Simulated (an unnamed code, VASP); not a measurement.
**One calculation of I, two programs**

The input INCAR:

```
SYSTEM = I
PREC = Accurate
ENCUT = 520
EDIFF = 1E-6
ISMEAR = 0
SIGMA = 0.1
LREAL = .False.
LASPH = .True.
NELM = 60
ALGO = Normal
ISIF = 2
LWAVE = .False.
LCHARG = .False.
GGA = PE
NBANDS = 54
```

The input KPOINTS:

```
regular mesh
0
Gamma
  3 3 3
  0 0 0
```

The input POSCAR:

```
I
1.0
    4.5926114797      2.6515454741      7.8322495463
   -4.5926114797      2.6515454741      7.8322495463
    0.0000000000     -5.3030909480      7.8322495463
I
12
Direct
    0.0101900000      0.6536100000      0.0101900000
    0.0101900000      0.0101900000      0.6536100000
    0.6536100000      0.0101900000      0.0101900000
    0.9898100000      0.3463900000      0.9898100000
    0.3463900000      0.9898100000      0.9898100000
    0.9898100000      0.9898100000      0.3463900000
    0.2211800000      0.6306000000      0.2211800000
    0.2211800000      0.2211800000      0.6306000000
    0.6306000000      0.2211800000      0.2211800000
    0.7788200000      0.3694000000      0.7788200000
    0.3694000000      0.7788200000      0.7788200000
    0.7788200000      0.7788200000      0.3694000000
```

Input for the unnamed code:

```yaml
crystal:
  lattice:
    - [4.5926114797, 2.6515454741, 7.8322495463]
    - [-4.5926114797, 2.6515454741, 7.8322495463]
    - [0.0, -5.303090948, 7.8322495463]
  atoms:
    - { symbol: I, position: [0.01019, 0.65361, 0.01019] }
    - { symbol: I, position: [0.01019, 0.01019, 0.65361] }
    - { symbol: I, position: [0.65361, 0.01019, 0.01019] }
    - { symbol: I, position: [0.98981, 0.34639, 0.98981] }
    - { symbol: I, position: [0.34639, 0.98981, 0.98981] }
    - { symbol: I, position: [0.98981, 0.98981, 0.34639] }
    - { symbol: I, position: [0.22118, 0.6306, 0.22118] }
    - { symbol: I, position: [0.22118, 0.22118, 0.6306] }
    - { symbol: I, position: [0.6306, 0.22118, 0.22118] }
    - { symbol: I, position: [0.77882, 0.3694, 0.77882] }
    - { symbol: I, position: [0.3694, 0.77882, 0.77882] }
    - { symbol: I, position: [0.77882, 0.77882, 0.3694] }
basis:
  ecutwfc: 420
kpoints:
  mp_grid: { grid: [3, 3, 3] }
hamiltonian:
  xc: pbe
scf:
  occupations: { method: gaussian, width: 0.1 }
  lower_state_search: "off"
output:
  forces: true
  stress: true
  eigenvalues: true
```

Alike in both runs: task single point; functional PBE; k mesh 3 × 3 × 3; occupations gaussian, width 0.1 eV; no spin polarisation.

|  | VASP | unnamed code |
| --- | --- | --- |
| version | VASP 6.6.1 | unnamed code |
| potentials or method | VASP PAW PBE potentials, release 64 (I) | scalar-relativistic, plane waves, PAW |
| plane-wave cutoff (eV) | 520 | 420 |
| valence electrons in the cell | 84 | 204 |

VASP gave:

```
gap on the k mesh at the Fermi level (eV)                     : none
pressure (GPa)                                                : 2.3
traceless stress, the component that is largest in VASP (GPa) : -0.55
rms of the force components (eV/Å)                            : 0.659
```

Q: Estimate the unnamed code's values.

A: gap on the k mesh at the Fermi level (eV): none; pressure (GPa): 2.4; traceless stress, the component that is largest in VASP (GPa): -0.54; rms of the force components (eV/Å): 0.658.

Atom by atom the forces differ by 0.003 eV/Å (rms over components). A gap of «none» marks a metal or a gap that the smearing closes. With one functional, cell and mesh, what is left measures potentials, basis and numerics. VASP's potentials hold 84 valence electrons a cell and the unnamed code's 204, so a difference there can come from the potentials and not from the codes.

Neither program's run includes spin-orbit coupling.
